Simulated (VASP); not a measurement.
# PrScO (Immm) in VASP: relaxation of cell and atoms with PBE

Aim: the relaxation of cell and atoms of PrScO with PBE.

Everything below comes from runs of VASP 6.6.1. Logs are shortened: lines on timing, memory, paths and dates and some standing lists are left out, and cuts for length are marked.

### 1 The cell of the first run

Symmetry: Immm, No. 71, orthorhombic system. The conventional cell has a = 4.782 Å, b = 4.955 Å, c = 5.960 Å, α = 90.00°, β = 90.00°, γ = 90.00°. Within 3.3 Å of Pr (site symmetry mmm) lie 2 Sc at 2.48 Å and 2 O at 2.98 Å. Sc (site symmetry mmm) has 2 O at 2.39 Å and 2 Pr at 2.48 Å within 3.2 Å. O (site symmetry mmm) has 2 Sc at 2.39 Å and 2 Pr at 2.98 Å within 3.2 Å.

The cell was generated, and may not be a known phase.

### 2 Relaxation of cell and atoms, PBE

INCAR

```
SYSTEM = PrScO
PREC     = Accurate       ! precision mode
ENCUT    = 600            ! plane-wave cutoff, eV
EDIFF    = 1E-7           ! SCF threshold, eV
ISMEAR   = 0              ! smearing method
SIGMA    = 0.2            ! smearing width, eV
LREAL    = .FALSE.        ! projectors in reciprocal space
LASPH    = .TRUE.         ! aspherical terms in the spheres
NELM     = 200            ! most SCF steps
ALGO     = Normal         ! electronic algorithm
ISIF     = 3              ! what is computed and relaxed
LWAVE    = .FALSE.        ! write WAVECAR
LCHARG   = .FALSE.        ! write CHGCAR
GGA      = PE             ! functional
IBRION   = 2              ! ionic algorithm
NSW      = 36             ! ionic steps
EDIFFG   = -0.08          ! ionic threshold
GGA_COMPAT= .FALSE.      
NELMIN   = 4            
LMAXMIX  = 6              ! l up to which the mixer works
```

KPOINTS

```
regular mesh
0
G
  6 6 6
  0 0 0
```

POSCAR

```
PrScO
1.0
   -2.3911974600      2.4773806600      2.9799648700
    2.3911974600     -2.4773806600      2.9799648700
    2.3911974600      2.4773806600     -2.9799648700
Pr Sc O
1 1 1
Direct
    0.5000000000      0.5000000000      0.0000000000
    0.0000000000      0.5000000000      0.5000000000
    0.0000000000      0.0000000000      0.0000000000
```

Potentials or basis: VASP PAW PBE potentials, release 64 (Pr_3, Sc_sv, O), 4f in core.

On the command line:

```
$ cat potpaw_PBE.64/Pr_3/POTCAR potpaw_PBE.64/Sc_sv/POTCAR potpaw_PBE.64/O/POTCAR > POTCAR
$ mpirun -np 1 vasp_std > vasp.out
```

OUTCAR:

```text
SYSTEM = PrScO
   PREC = Accurate
   ENCUT = 600
   EDIFF = 1E-7
   ISMEAR = 0
   LREAL = .FALSE.
   LASPH = .TRUE.
   NELM = 200
   ISIF = 3
   GGA = PE
   IBRION = 2
   NSW = 36
   EDIFFG = -0.08
   NELMIN = 4

 ion  position               nearest neighbor table
   1  0.500  0.500  0.000-   2 2.48   2 2.48
   2  0.000  0.500  0.500-   3 2.39   3 2.39   1 2.48   1 2.48
   3  0.000  0.000  0.000-   2 2.39   2 2.39

  LATTYP: Found a body centered orthorhombic cell.
 ALAT       =     4.7823949200
 B/A-ratio  =     1.0360418583
 C/A-ratio  =     1.2462228318

  Lattice vectors:

 A1 = (  -2.3911974600,   2.4773806600,   2.9799648700)
 A2 = (   2.3911974600,  -2.4773806600,   2.9799648700)
 A3 = (   2.3911974600,   2.4773806600,  -2.9799648700)

Analysis of symmetry for initial positions (statically):
=====================================================================
 Subroutine PRICEL returns:
 Original cell was already a primitive cell.

 Routine SETGRP: Setting up the symmetry group for a
 body centered orthorhombic supercell.

 Subroutine GETGRP returns: Found  8 space group operations
 (whereof  8 operations were pure point group operations)
 out of a pool of  8 trial point group operations.

The static configuration has the point symmetry D_2h.

Analysis of symmetry for dynamics (positions and initial velocities):
=====================================================================
 Subroutine PRICEL returns:
 Original cell was already a primitive cell.

 Routine SETGRP: Setting up the symmetry group for a
 body centered orthorhombic supercell.

 Subroutine GETGRP returns: Found  8 space group operations
 (whereof  8 operations were pure point group operations)
 out of a pool of  8 trial point group operations.

The dynamic configuration has the point symmetry D_2h.

 Subroutine INISYM returns: Found  8 space group operations
 (whereof  8 operations are pure point group operations),
 and found     1 'primitive' translations

----------------------------------------------------------------------------------------

                                     Primitive cell

  volume of cell :      70.6121

  direct lattice vectors                    reciprocal lattice vectors
    -2.391197460  2.477380660  2.979964870     0.000000000  0.201826069  0.167787213
     2.391197460 -2.477380660  2.979964870     0.209100256  0.000000000  0.167787213
     2.391197460  2.477380660 -2.979964870     0.209100256  0.201826069  0.000000000

  length of vectors
     4.553617337  4.553617337  4.553617337     0.262462018  0.268096001  0.290614313

  position of ions in fractional coordinates (direct lattice)
     0.500000000  0.500000000  0.000000000
     0.000000000  0.500000000  0.500000000
     0.000000000  0.000000000  0.000000000

  ion indices of the primitive-cell ions
   primitive index   ion index
                 1           1
                 2           2
                 3           3

----------------------------------------------------------------------------------------

 KPOINTS: regular mesh

Automatic generation of k-mesh.
 Grid dimensions read from file:
 generate k-points for:    6    6    6

 Generating k-lattice:

  Cartesian coordinates                     Fractional coordinates (reciprocal lattice)
     0.000000000  0.033637678  0.027964535     0.166666667 -0.000000000  0.000000000
     0.034850043  0.000000000  0.027964535    -0.000000000  0.166666667  0.000000000
     0.034850043  0.033637678  0.000000000     0.000000000 -0.000000000  0.166666667

  Length of vectors
     0.043743670  0.044682667  0.048435719

  Shift w.r.t. Gamma in fractional coordinates (k-lattice)
     0.000000000  0.000000000  0.000000000

 Subroutine IBZKPT returns following result:
 ===========================================

 Found     46 irreducible k-points:

 Following reciprocal coordinates:
            Coordinates               Weight
  0.000000  0.000000  0.000000      1.000000
  0.166667 -0.000000  0.000000      4.000000
  0.333333  0.000000 -0.000000      4.000000
  0.500000 -0.000000  0.000000      2.000000
 -0.000000  0.166667  0.000000      4.000000
  0.166667  0.166667  0.000000      8.000000
[... 16 lines left out ...]
 -0.166667  0.166667  0.166667      2.000000
  0.166667  0.333333  0.166667      4.000000
 [... further k-points ...]
   k-points           NKPTS =     46   k-points in BZ     NKDIM =     46   number of bands    NBANDS=     18
   number of dos      NEDOS =    301   number of ions     NIONS =      3
   total plane-waves  NPLWV =  46656
   dimension x,y,z NGX =    36 NGY =   36 NGZ =   36
   dimension x,y,z NGXF=    72 NGYF=   72 NGZF=   72
   ions per type =               1   1   1
   NGX,Y,Z   is equivalent  to a cutoff of  13.14, 13.14, 13.14 a.u.
   NGXF,Y,Z  is equivalent  to a cutoff of  26.29, 26.29, 26.29 a.u.
 SYSTEM =  PrScO
   PREC   = accura    normal or accurate (medium, high low for compatibility)
   ISTART =      0    job   : 0-new  1-cont  2-samecut
   ICHARG =      2    charge: 1-file 2-atom 10-const
   ISPIN  =      1    spin polarized calculation?
   LNONCOLLINEAR =      F non collinear calculations
   LSORBIT =      F    spin-orbit coupling
   LASPH  =      T    aspherical Exc in radial PAW
   ENCUT  =  600.0 eV  44.10 Ry    6.64 a.u.   9.09  9.09  9.09*2*pi/ulx,y,z
   NELM   =    200;   NELMIN=  4; NELMDL= -5     # of ELM steps
   EDIFF  = 0.1E-06   stopping-criterion for ELM
   LREAL  =      F    real-space projection
   EDIFFG = -.8E-01   stopping-criterion for IOM
   NSW    =     36    number of steps for IOM
   IBRION =      2    ionic relax: 0-MD 1-quasi-New 2-CG
   NFREE  =      1    steps in history (QN), initial steepest desc. (CG)
   ISIF   =      3    stress and relaxation
   ISYM   =      2    0-nonsym 1-usesym 2-fastsym
   POTIM  = 0.5000    time-step for ionic-motion
   TEBEG  =    0.0;   TEEND  =   0.0 temperature during run
   PSTRESS=    0.0 pullay stress
   NELECT =      28.0000    total number of electrons
   NUPDOWN=      -1.0000    fix difference up-down
   EMIN   =  10.00;   EMAX   =-10.00  energy-range for DOS
   EFERMI =   0.00;   METHOD = LEGACY
   ISMEAR =     0;   SIGMA  =   0.20  broadening in eV -4-tet -1-fermi 0-gaus
   EFERMI_NEDOS =   21; number of points for ismear=-14 and -15
   IALGO  =     38    algorithm
   IMIX   =      4    mixing-type and parameters
     AMIX     =   0.40;   BMIX     =  1.00
     AMIX_MAG =   1.60;   BMIX_MAG =  1.00
  volume/ion in A,a.u.               =      23.54       158.84
  Fermi-wavevector in a.u.,A,eV,Ry     =   1.202729  2.272828 19.681599  1.446557
  Thomas-Fermi vector in A             =   2.338502
   LORBIT       =      0    0 simple, 1 ext, 2 COOP (PROOUT), +10 PAW based schemes
   GGA     = PE    functional components
   LHFCALC =     F    Hartree Fock is set to
   AEXX    =    0.0000 exact exchange contribution
   IVDW    =     0    specifies the selected vdW correction
   LEPSILON=     F    determine dielectric tensor
   LRPA    =     F    only Hartree local field effects (RPA)
 conjugate gradient relaxation of ions
 non-spin polarized calculation
 Gauss-broadening in eV      SIGMA  =   0.20
  energy-cutoff  :      600.00
  volume of cell :       70.61
 maximum number of plane-waves:      2378
   NGX = 19   NGY = 19   NGZ = 19

--------------------------------------- Ionic step        1  -------------------------------------------

 number of electron      27.9999997 magnetization

 Free energy of the ion-electron system (eV)
  ---------------------------------------------------
  ext. energy  EPLUGINS =         0.00000000
  ---------------------------------------------------
  free energy    TOTEN  =       -16.00258656 eV

  energy without entropy =      -15.92255141  energy(sigma->0) =      -15.96256898

------------------------ aborting loop because EDIFF is reached ----------------------------------------

  FORCE on cell =-STRESS in cart. coord.  units (eV):
  Direction    XX          YY          ZZ          XY          YZ          ZX
  --------------------------------------------------------------------------------------
  -------------------------------------------------------------------------------------
  Total       -9.9834943     13.3060494     -4.0048780     -0.0000000      0.0000000      0.0000000
  in kB     -226.5238001    301.9120144    -90.8700058     -0.0000000      0.0000000      0.0000000
  external PRESSURE =      -5.1605972 kB  Pullay stress =       0.0000000 kB
[... 96 lines left out ...]
  energy  without entropy=      -19.3905011073  energy(sigma->0) =      -19.42715260

--------------------------------------- Ionic step        4  -------------------------------------------

 number of electron      27.9999996 magnetization

 E-fermi :   4.0030     XC(G=0):  -9.9034

 val. band max:        3.9900449324   @ k =  -0.0000   0.3333   0.0000
 cond. band min:       4.0225195237   @ k =   0.3333   0.0000  -0.0000
 fundamental gap:      0.0324745912
 Fermi energy:         4.0029731002

 k-point     1 :       0.0000    0.0000    0.0000
  band No.  band energies     occupation
      1     -45.2040      2.00000
      2     -32.5315      2.00000
      3     -24.0005      2.00000
      4     -23.9557      2.00000
      5     -23.9465      2.00000
      6     -15.0537      2.00000
[... 10 lines left out ...]
     17       4.5983      0.00003
     18       5.9731      0.00000
[... 466 lines left out ...]
      2     -32.4987      2.00000
      3     -24.3117      2.00000
      4     -23.9886      2.00000
      5     -23.9399      2.00000
      6     -14.9010      2.00000
[... 10 lines left out ...]
     17       6.5532      0.00000
     18       6.8400      0.00000

 [... further k-points ...]
[... 5 lines left out ...]
  --------------------------------------------------------------------------------------
  -------------------------------------------------------------------------------------
  Total        5.4786380      4.2174514     -0.5498539     -0.0000000      0.0000000      0.0000000
  in kB      133.0469460    102.4194387    -13.3530241     -0.0000000      0.0000000      0.0000000
  external PRESSURE =      74.0377869 kB  Pullay stress =       0.0000000 kB
[... 170 lines left out ...]
  energy  without entropy=      -19.7612885433  energy(sigma->0) =      -19.79981034

--------------------------------------- Ionic step        9  -------------------------------------------

 number of electron      27.9999999 magnetization

 Free energy of the ion-electron system (eV)
  ---------------------------------------------------
  ext. energy  EPLUGINS =         0.00000000
  ---------------------------------------------------
  free energy    TOTEN  =       -19.84303454 eV

  energy without entropy =      -19.76586662  energy(sigma->0) =      -19.80445058

 E-fermi :   3.4380     XC(G=0):  -9.4738

 val. band max:        3.3620531679   @ k =  -0.3333   0.5000   0.3333
 cond. band min:       3.4481901260   @ k =   0.1667  -0.1667   0.1667
 fundamental gap:      0.0861369581
 Fermi energy:         3.4379623960

 k-point     1 :       0.0000    0.0000    0.0000
  band No.  band energies     occupation
      1     -46.1509      2.00000
      2     -33.1895      2.00000
      3     -24.8921      2.00000
      4     -24.8710      2.00000
      5     -24.8117      2.00000
      6     -15.5392      2.00000
[... 10 lines left out ...]
     17       4.0633      0.00001
     18       6.1318      0.00000
[... 466 lines left out ...]
      2     -33.1691      2.00000
      3     -25.0326      2.00000
      4     -24.8895      2.00000
      5     -24.8669      2.00000
      6     -15.9342      2.00000
[... 10 lines left out ...]
     17       5.2727      0.00000
     18       6.3504      0.00000

 [... further k-points ...]
[... 5 lines left out ...]
  --------------------------------------------------------------------------------------
  -------------------------------------------------------------------------------------
  Total        0.0404133     -0.1700036     -0.1626516     -0.0000000      0.0000000      0.0000000
  in kB        0.8919179     -3.7519677     -3.5897087     -0.0000000      0.0000000      0.0000000
  external PRESSURE =      -2.1499195 kB  Pullay stress =       0.0000000 kB
[... 18 lines left out ...]
  FREE ENERGIE OF THE ION-ELECTRON SYSTEM (eV)
  ---------------------------------------------------
  free  energy   TOTEN  =       -19.8430345435 eV

  energy  without entropy=      -19.7658666232  energy(sigma->0) =      -19.80445058

 reached required accuracy - stopping structural energy minimisation
```

Wall time 6.2 min (1 thread of Intel Xeon Platinum 8488C (Sapphire Rapids), shared host); peak memory 0.27 GiB.

What came out:

```
Free energy                           : -19.8430 eV
Relaxed volume                        : 24.20 Å³/atom
Relaxed cell                          : a = 4.781 Å, b = 4.781 Å, c = 4.781 Å, α = 130.36°, β = 86.91°, γ = 113.97°
Space group after relaxing (to 0.1 Å) : Immm (No. 71)
Energy gained by relaxing             : 1280.1 meV/atom
Ionic steps                           : 9
Pressure after relaxing               : -0.2 GPa
Band gap on the k mesh                : zero (bands 14 and 15 overlap by 0.94 eV)
```

Step by step:
| step | energy change (eV) | largest force (eV/Å) | pressure (GPa) | volume (Å³) |
| --- | --- | --- | --- | --- |
| 1 | 0.0000 | 0.0000 | -0.52 | 70.61 |
| 2 | -3.3891 | 0.0000 | 2.47 | 67.32 |
| 3 | -3.4612 | 0.0000 | 9.60 | 65.48 |
| 4 | -3.5110 | 0.0000 | 7.40 | 65.97 |
| 5 | -3.7689 | 0.0000 | -3.92 | 76.22 |
| 6 | -3.7934 | 0.0000 | -1.72 | 73.57 |
| 7 | -3.8356 | 0.0000 | -0.06 | 72.91 |
| 8 | -3.8357 | 0.0000 | -0.18 | 72.95 |
| 9 | -3.8404 | 0.0000 | -0.21 | 72.60 |

Final structure:
```
Pr Sc O
1.0
    -2.00725    3.47081    2.60506
     2.00725   -3.47081    2.60506
     2.00725    3.47081   -2.60506
Pr Sc O
1 1 1
Cartesian
  0.0000 0.0000 2.6051
  2.0073 0.0000 0.0000
  0.0000 0.0000 5.2101
```

Levels at points of the mesh, in eV from the Fermi level:
| k point | band 12 | band 13 | band 14 | band 15 | band 16 | band 17 |
| --- | --- | --- | --- | --- | --- | --- |
| (0.00, 0.00, 0.00) | -3.56 | -3.20 | -1.07 | -0.65 | -0.08 | 0.63 |
| (0.50, 0.00, 0.00) | -3.73 | -0.92 | -0.43 | 0.64 | 1.42 | 1.57 |
| (0.00, 0.50, 0.00) | -4.78 | -1.41 | -0.18 | 0.13 | 1.62 | 2.85 |
| (0.50, 0.50, 0.00) | -4.34 | -0.66 | -0.13 | 0.10 | 1.31 | 1.38 |
| (0.50, 0.50, 0.50) | -3.59 | -1.73 | 0.23 | 0.31 | 1.73 | 1.82 |

Caveat: spin-orbit coupling is left out, which moves the levels of the heavy elements; the 4f electrons are frozen in the core, so they carry no moment and show no levels; the run has no spin polarisation. Spin polarisation is off, so any magnetic state and its effect on volume and gap are missing.

The gap in the log of VASP goes by the Fermi energy; the results here count the filled bands.